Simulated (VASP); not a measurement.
# NaHF2 in VASP: a series of runs, part 2 of 2

VASP 6.6.1.

### Step 4. Relaxation of the atoms, PBEsol

This run uses another cell than the first one, of 11.81 Å³/atom, 0.985 times its volume.

Contents of INCAR:

```
PREC     = Accurate       # precision mode
ENCUT    = 520            # plane-wave cutoff, eV
EDIFF    = 1E-7           # SCF threshold, eV
ISMEAR   = 0              # smearing method
SIGMA    = 0.01           # smearing width, eV
LREAL    = F              # projectors in reciprocal space
LASPH    = T              # aspherical terms in the spheres
NELM     = 100            # most SCF steps
ALGO     = Normal         # electronic algorithm
ISIF     = 2              # what is computed and relaxed
LWAVE    = F              # write WAVECAR
LCHARG   = F              # write CHGCAR
GGA      = PS             # functional
IBRION   = 2              # ionic algorithm
NSW      = 50             # ionic steps
EDIFFG   = -0.002         # ionic threshold
```

Contents of KPOINTS:

```
Automatic mesh
0
Gamma
  8 8 8
```

Contents of POSCAR:

```
NaHF2
1.0
    1.7303937192      0.9990432796      4.5544096630
   -1.7303937192      0.9990432796      4.5544096630
    0.0000000000     -1.9980865591      4.5544096630
Na H F
1 1 2
Direct
    0.0000000000      0.0000000000      0.0000000000
    0.5000000000      0.5000000000      0.5000000000
    0.4168324837      0.4168324837      0.4168324837
    0.5831675163      0.5831675163      0.5831675163
```

Potentials or basis: VASP PAW PBE potentials, release 64 (Na_pv, H, F).

On the command line:

```sh
cat potpaw_PBE.64/Na_pv/POTCAR potpaw_PBE.64/H/POTCAR potpaw_PBE.64/F/POTCAR > POTCAR
mpirun -np 1 vasp_std > vasp.out
```

OUTCAR:

```text
PREC = Accurate
   ENCUT = 520
   EDIFF = 1E-7
   ISMEAR = 0
   LREAL = F
   LASPH = T
   NELM = 100
   ISIF = 2
   GGA = PS
   IBRION = 2
   NSW = 50
   EDIFFG = -0.002

 ion  position               nearest neighbor table
   1  0.000  0.000  0.000-   4 2.30   3 2.30   4 2.30   4 2.30   3 2.30   3 2.30
   2  0.500  0.500  0.500-   3 1.14   4 1.14
   3  0.417  0.417  0.417-   2 1.14   1 2.30   1 2.30   1 2.30
   4  0.583  0.583  0.583-   2 1.14   1 2.30   1 2.30   1 2.30

  LATTYP: Found a trigonal (rhomboedric) cell.
 ALAT       =     4.9734291265
 COS(alpha) =     0.7578926418

  Lattice vectors:

 A1 = (   1.7303937192,   0.9990432796,   4.5544096630)
 A2 = (  -1.7303937192,   0.9990432796,   4.5544096630)
 A3 = (   0.0000000000,  -1.9980865591,   4.5544096630)

Analysis of symmetry for initial positions (statically):
=====================================================================
 Subroutine PRICEL returns:
 Original cell was already a primitive cell.

 Routine SETGRP: Setting up the symmetry group for a
 trigonal (rhombohedral) supercell.

 Subroutine GETGRP returns: Found 12 space group operations
 (whereof 12 operations were pure point group operations)
 out of a pool of 12 trial point group operations.

The static configuration has the point symmetry D_3d.

Analysis of symmetry for dynamics (positions and initial velocities):
=====================================================================
 Subroutine PRICEL returns:
 Original cell was already a primitive cell.

 Routine SETGRP: Setting up the symmetry group for a
 trigonal (rhombohedral) supercell.

 Subroutine GETGRP returns: Found 12 space group operations
 (whereof 12 operations were pure point group operations)
 out of a pool of 12 trial point group operations.

The dynamic configuration has the point symmetry D_3d.

 Subroutine INISYM returns: Found 12 space group operations
[... 136 lines left out ...]
  volume of cell :       47.24
 maximum number of plane-waves:      1291
 NGX is ok and might be reduce to    40
   NGX = 19   NGY = 19   NGZ = 19

--------------------------------------- Ionic step        1  -------------------------------------------

 number of electron      22.0000002 magnetization

 Free energy of the ion-electron system (eV)
  ---------------------------------------------------
  ext. energy  EPLUGINS =         0.00000000
  ---------------------------------------------------
  free energy    TOTEN  =       -17.69974928 eV

  energy without entropy =      -17.69974928  energy(sigma->0) =      -17.69974928

------------------------ aborting loop because EDIFF is reached ----------------------------------------

  FORCE on cell =-STRESS in cart. coord.  units (eV):
  Direction    XX          YY          ZZ          XY          YZ          ZX
  --------------------------------------------------------------------------------------
  -------------------------------------------------------------------------------------
  Total        0.0519503      0.0519503      0.5710946      0.0000000      0.0000000      0.0000000
  in kB        1.7619208      1.7619208     19.3689501      0.0000000      0.0000000      0.0000000
  external PRESSURE =       7.6309306 kB  Pullay stress =       0.0000000 kB
[... 63 lines left out ...]
--------------------------------------- Ionic step        3  -------------------------------------------

 number of electron      22.0000002 magnetization

 Free energy of the ion-electron system (eV)
  ---------------------------------------------------
  ext. energy  EPLUGINS =         0.00000000
  ---------------------------------------------------
  free energy    TOTEN  =       -17.70085468 eV

  energy without entropy =      -17.70085468  energy(sigma->0) =      -17.70085468

 E-fermi :  -3.8471     XC(G=0):  -8.2431

 val. band max:       -3.8989658111   @ k =   0.5000   0.5000   0.5000
 cond. band min:       3.0254227932   @ k =   0.0000   0.0000   0.0000
 fundamental gap:      6.9243886042
 Fermi energy:        -3.8471115238

 k-point     1 :       0.0000    0.0000    0.0000
  band No.  band energies     occupation
      1     -24.3020      2.00000
      2     -23.2094      2.00000
      3     -22.1154      2.00000
      4     -22.1154      2.00000
      5     -21.9108      2.00000
      6      -8.8530      2.00000
      7      -4.3979      2.00000
      8      -4.3979      2.00000
      9      -4.1496      2.00000
     10      -4.1496      2.00000
     11      -4.0662      2.00000
     12       3.0254      0.00000
     13       9.3909      0.00000
     14      10.7132      0.00000
[... 401 lines left out ...]
      2     -23.1260      2.00000
      3     -22.1249      2.00000
      4     -22.0626      2.00000
      5     -22.0433      2.00000
      6      -8.5506      2.00000
      7      -5.1146      2.00000
      8      -4.5333      2.00000
      9      -4.3098      2.00000
     10      -4.2277      2.00000
     11      -4.1406      2.00000
     12       4.8479      0.00000
     13       8.7218      0.00000
     14      11.2346      0.00000
     15      12.2913      0.00000

 [... further k-points ...]
[... 5 lines left out ...]
  --------------------------------------------------------------------------------------
  -------------------------------------------------------------------------------------
  Total        0.0815818      0.0815818      0.2326886      0.0000000      0.0000000      0.0000000
  in kB        2.7668861      2.7668861      7.8917472      0.0000000      0.0000000      0.0000000
  external PRESSURE =       4.4751731 kB  Pullay stress =       0.0000000 kB
[... 19 lines left out ...]
  FREE ENERGIE OF THE ION-ELECTRON SYSTEM (eV)
  ---------------------------------------------------
  free  energy   TOTEN  =       -17.7008546833 eV

  energy  without entropy=      -17.7008546833  energy(sigma->0) =      -17.70085468

 reached required accuracy - stopping structural energy minimisation
```

CONTCAR:

```text
NaHF2
   1.00000000000000
     1.7303937192000001    0.9990432795999999    4.5544096630000004
    -1.7303937192000001    0.9990432795999999    4.5544096630000004
     0.0000000000000000   -1.9980865591000001    4.5544096630000004
  Na              H               F
     1     1     2
Direct
     0.0000000000000000    0.0000000000000000    0.0000000000000000
     0.5000000000000000    0.5000000000000000    0.5000000000000000
     0.4163899288146533    0.4163899288146533    0.4163899288146533
     0.5836100711853468    0.5836100711853468    0.5836100711853468

  0.00000000E+00  0.00000000E+00  0.00000000E+00
  0.00000000E+00  0.00000000E+00  0.00000000E+00
  0.00000000E+00  0.00000000E+00  0.00000000E+00
  0.00000000E+00  0.00000000E+00  0.00000000E+00
```

Run time: 4.5 min. Hardware: 1 thread of Intel Xeon 8259CL, shared host; peak memory 0.26 GiB.

Results:

```yaml
Free_energy: -17.7009 eV
Energy_gained_by_relaxing: 0.3 meV/atom
Ionic_steps: 3
Pressure_after_relaxing: 0.4 GPa
Band_gap_on_the_k_mesh: 6.92 eV, indirect (least direct gap 7.09 eV)
```

Stress tensor (GPa, compression positive):
```
0.28 0.00 0.00
0.00 0.28 0.00
0.00 0.00 0.79
```

Step by step:
```
step  energy change (eV)  largest force (eV/Å)  pressure (GPa)
   1              0.0000                0.1838            0.76
   2             -0.0009                0.0837            0.29
   3             -0.0011                0.0000            0.45
```

Final structure:
```cif
data_structure
_symmetry_space_group_name_H-M 'P 1'
_symmetry_Int_Tables_number 1
_cell_length_a 4.9734
_cell_length_b 4.9734
_cell_length_c 4.9734
_cell_angle_alpha 40.721
_cell_angle_beta 40.721
_cell_angle_gamma 40.721
_cell_volume 47.24
loop_
_atom_site_label
_atom_site_type_symbol
_atom_site_fract_x
_atom_site_fract_y
_atom_site_fract_z
_atom_site_occupancy
Na1 Na 0.00000 0.00000 0.00000 1
H1 H 0.50000 0.50000 0.50000 1
F1 F 0.41639 0.41639 0.41639 1
F2 F 0.58361 0.58361 0.58361 1
```

Levels at points of the mesh, in eV from the valence-band top:
```tsv
k point	band 8	band 9	band 10	band 11	band 12	band 13	band 14	band 15
(0.00, 0.00, 0.00)	-0.50	-0.25	-0.25	-0.17	6.92	13.29	14.61	17.41
(0.50, 0.00, 0.00)	-0.66	-0.52	-0.36	-0.34	11.09	11.82	15.36	15.65
(0.50, 0.50, 0.00)	-0.86	-0.83	-0.54	-0.12	11.97	12.16	13.72	13.90
(0.50, 0.50, 0.50)	-0.73	-0.73	0.00	0.00	8.68	9.92	16.18	19.28
```

Caveat: the PAW data sets were made with another functional, which shifts forces and pressure a little.

### Step 5. Relaxation of the atoms, PBEsol (z stretched by -0.5 %, x and y held)

Contents of INCAR:

```
PREC     = Accurate       # precision mode
ENCUT    = 520            # plane-wave cutoff, eV
EDIFF    = 1E-6           # SCF threshold, eV
ISMEAR   = 0              # smearing method
SIGMA    = 0.01           # smearing width, eV
LREAL    = False          # projectors in reciprocal space
LASPH    = True           # aspherical terms in the spheres
NELM     = 80             # most SCF steps
ALGO     = Normal         # electronic algorithm
ISIF     = 2              # what is computed and relaxed
LWAVE    = False          # write WAVECAR
LCHARG   = False          # write CHGCAR
GGA      = PS             # functional
IBRION   = 2              # ionic algorithm
NSW      = 50             # ionic steps
EDIFFG   = -0.002         # ionic threshold
```

Contents of KPOINTS:

```
regular mesh
0
Gamma
  8 8 8
```

Contents of POSCAR:

```
NaHF2
1.0
    1.7390891650      1.0040635975      4.5544096630
   -1.7390891650      1.0040635975      4.5544096630
    0.0000000000     -2.0081271951      4.5544096630
Na H F
1 1 2
Direct
    0.0000000000      0.0000000000      0.0000000000
    0.5000000000      0.5000000000      0.5000000000
    0.4168324837      0.4168324837      0.4168324837
    0.5831675163      0.5831675163      0.5831675163
```

Potentials or basis: VASP PAW PBE potentials, release 64 (Na_pv, H, F).

On the command line:

```sh
cat potpaw_PBE.64/Na_pv/POTCAR potpaw_PBE.64/H/POTCAR potpaw_PBE.64/F/POTCAR > POTCAR
mpirun -np 1 vasp_std > vasp.out
```

OUTCAR:

```text
PREC = Accurate
   ENCUT = 520
   EDIFF = 1E-6
   ISMEAR = 0
   LREAL = False
   LASPH = True
   NELM = 80
   ISIF = 2
   GGA = PS
   IBRION = 2
   NSW = 50
   EDIFFG = -0.002

 ion  position               nearest neighbor table
   1  0.000  0.000  0.000-   4 2.31   3 2.31   4 2.31   4 2.31   3 2.31   3 2.31
   2  0.500  0.500  0.500-   3 1.14   4 1.14
   3  0.417  0.417  0.417-   2 1.14   1 2.31   1 2.31   1 2.31
   4  0.583  0.583  0.583-   2 1.14   1 2.31   1 2.31   1 2.31

  LATTYP: Found a trigonal (rhomboedric) cell.
 ALAT       =     4.9774714675
 COS(alpha) =     0.7558503332

  Lattice vectors:

 A1 = (   1.7390891650,   1.0040635975,   4.5544096630)
 A2 = (  -1.7390891650,   1.0040635975,   4.5544096630)
 A3 = (   0.0000000000,  -2.0081271951,   4.5544096630)

Analysis of symmetry for initial positions (statically):
=====================================================================
 Subroutine PRICEL returns:
 Original cell was already a primitive cell.

 Routine SETGRP: Setting up the symmetry group for a
 trigonal (rhombohedral) supercell.

 Subroutine GETGRP returns: Found 12 space group operations
 (whereof 12 operations were pure point group operations)
 out of a pool of 12 trial point group operations.

The static configuration has the point symmetry D_3d.

[... 175 lines left out ...]
  in kB       -1.4966885     -1.4966885     17.7204596      0.0000000     -0.0000000      0.0000000
  external PRESSURE =       4.9090275 kB  Pullay stress =       0.0000000 kB
[... 63 lines left out ...]
--------------------------------------- Ionic step        3  -------------------------------------------

 number of electron      22.0000002 magnetization

 Free energy of the ion-electron system (eV)
  ---------------------------------------------------
  ext. energy  EPLUGINS =         0.00000000
  ---------------------------------------------------
  free energy    TOTEN  =       -17.70214333 eV

  energy without entropy =      -17.70214333  energy(sigma->0) =      -17.70214333

 E-fermi :  -3.7983     XC(G=0):  -8.1944

 val. band max:       -3.9365389560   @ k =   0.5000   0.5000   0.5000
 cond. band min:       2.9557135272   @ k =   0.0000   0.0000   0.0000
 fundamental gap:      6.8922524832
 Fermi energy:        -3.7983294785

 k-point     1 :       0.0000    0.0000    0.0000
  band No.  band energies     occupation
      1     -24.3233      2.00000
      2     -23.2337      2.00000
      3     -22.1826      2.00000
      4     -22.1826      2.00000
      5     -21.9828      2.00000
      6      -8.8676      2.00000
      7      -4.4365      2.00000
      8      -4.4365      2.00000
      9      -4.1858      2.00000
     10      -4.1858      2.00000
     11      -4.0990      2.00000
     12       2.9557      0.00000
     13       9.3210      0.00000
     14      10.6481      0.00000
[... 401 lines left out ...]
      2     -23.1525      2.00000
      3     -22.1917      2.00000
      4     -22.1306      2.00000
      5     -22.1127      2.00000
      6      -8.5715      2.00000
      7      -5.1406      2.00000
      8      -4.5684      2.00000
      9      -4.3399      2.00000
     10      -4.2564      2.00000
     11      -4.1771      2.00000
     12       4.7649      0.00000
     13       8.6398      0.00000
     14      11.1158      0.00000
     15      12.2300      0.00000

 [... further k-points ...]
[... 5 lines left out ...]
  --------------------------------------------------------------------------------------
  -------------------------------------------------------------------------------------
  Total       -0.0201155     -0.0201155      0.1386189     -0.0000000     -0.0000000      0.0000000
  in kB       -0.6754223     -0.6754223      4.6544304     -0.0000000     -0.0000000      0.0000000
  external PRESSURE =       1.1011953 kB  Pullay stress =       0.0000000 kB
[... 19 lines left out ...]
  FREE ENERGIE OF THE ION-ELECTRON SYSTEM (eV)
  ---------------------------------------------------
  free  energy   TOTEN  =       -17.7021433278 eV

  energy  without entropy=      -17.7021433278  energy(sigma->0) =      -17.70214333

 reached required accuracy - stopping structural energy minimisation
```

OSZICAR:

```text
N       E                     dE             d eps       ncg     rms          rms(c)
DAV:   1     0.197985506584E+03    0.19799E+03   -0.12572E+04  1980   0.160E+03
DAV:   2    -0.639182516552E+01   -0.20438E+03   -0.19723E+03  2335   0.421E+02
[... 20 lines left out ...]
       N       E                     dE             d eps       ncg     rms          rms(c)
DAV:   1    -0.177019881125E+02   -0.13164E-03   -0.14329E-01  1950   0.349E+00    0.522E-02
DAV:   2    -0.177021625891E+02   -0.17448E-03   -0.22398E-03  2797   0.459E-01    0.285E-02
DAV:   3    -0.177021482565E+02    0.14333E-04   -0.18893E-05  2104   0.511E-02    0.175E-02
DAV:   4    -0.177021431944E+02    0.50621E-05   -0.32425E-05  2706   0.622E-02    0.343E-03
DAV:   5    -0.177021433278E+02   -0.13339E-06   -0.47916E-06  2076   0.213E-02
   3 F= -.17702143E+02 E0= -.17702143E+02  d E =-.139013E-02
```

It took 3.9 min on 1 thread of Intel Xeon 8259CL, shared host; peak memory 0.26 GiB.

What came out:

- Free energy: -17.7021 eV
- Energy gained by relaxing: 0.3 meV/atom
- Ionic steps: 3
- Pressure after relaxing: 0.1 GPa
- Band gap on the k mesh: 6.89 eV, indirect (least direct gap 7.05 eV)

Stress tensor (GPa, compression positive):
```
-0.07  0.00  0.00
 0.00 -0.07  0.00
 0.00  0.00  0.47
```

The path:
| step | energy change (eV) | largest force (eV/Å) | pressure (GPa) |
| --- | --- | --- | --- |
| 1 | 0.0000 | 0.2055 | 0.49 |
| 2 | -0.0011 | 0.0918 | -0.06 |
| 3 | -0.0014 | 0.0003 | 0.11 |

Final structure:
```cif
data_structure
_symmetry_space_group_name_H-M 'P 1'
_symmetry_Int_Tables_number 1
_cell_length_a 4.9775
_cell_length_b 4.9775
_cell_length_c 4.9775
_cell_angle_alpha 40.900
_cell_angle_beta 40.900
_cell_angle_gamma 40.900
_cell_volume 47.72
loop_
_atom_site_label
_atom_site_type_symbol
_atom_site_fract_x
_atom_site_fract_y
_atom_site_fract_z
_atom_site_occupancy
Na1 Na 0.00000 0.00000 0.00000 1
H1 H 0.50000 0.50000 0.50000 1
F1 F 0.41633 0.41633 0.41633 1
F2 F 0.58367 0.58367 0.58367 1
```

Caveat: the cell differs from its parent crystal (z stretched by -0.5 %, x and y held); the PAW data sets were made with another functional, which shifts forces and pressure a little.

### Step 6. The runs side by side

```csv
task,cell,k mesh,cutoff (eV),smearing,gap on the mesh (eV),pressure (GPa)
single point,"a = 5.013, b = 4.993, c = 4.989 Å, angles 40.7, 40.8, 40.7°, 4 atoms",8 × 8 × 8,520,gaussian 0.01 eV,6.88,0.0
relaxation of cell and atoms,"relaxed from a = 5.003 Å, angles 40.6°, 4 atoms",12 × 12 × 12,600,fermi-dirac 0.1 eV,6.90,0.0
relaxation of the atoms,"atoms relaxed from a = 4.973 Å, angles 40.7°, 4 atoms",8 × 8 × 8,520,gaussian 0.01 eV,6.92,0.4
relaxation of the atoms,"atoms relaxed from a = 4.977 Å, angles 40.9°, 4 atoms",8 × 8 × 8,520,gaussian 0.01 eV,6.89,0.1
```

Alike in all rows: level PBEsol; potentials or basis VASP PAW PBE potentials, release 64 (Na_pv, H, F); no spin polarisation.

Caveats: the PAW data sets were made with another functional, which shifts forces and pressure a little.

Absolute energies hang on the potentials; compare differences alone.
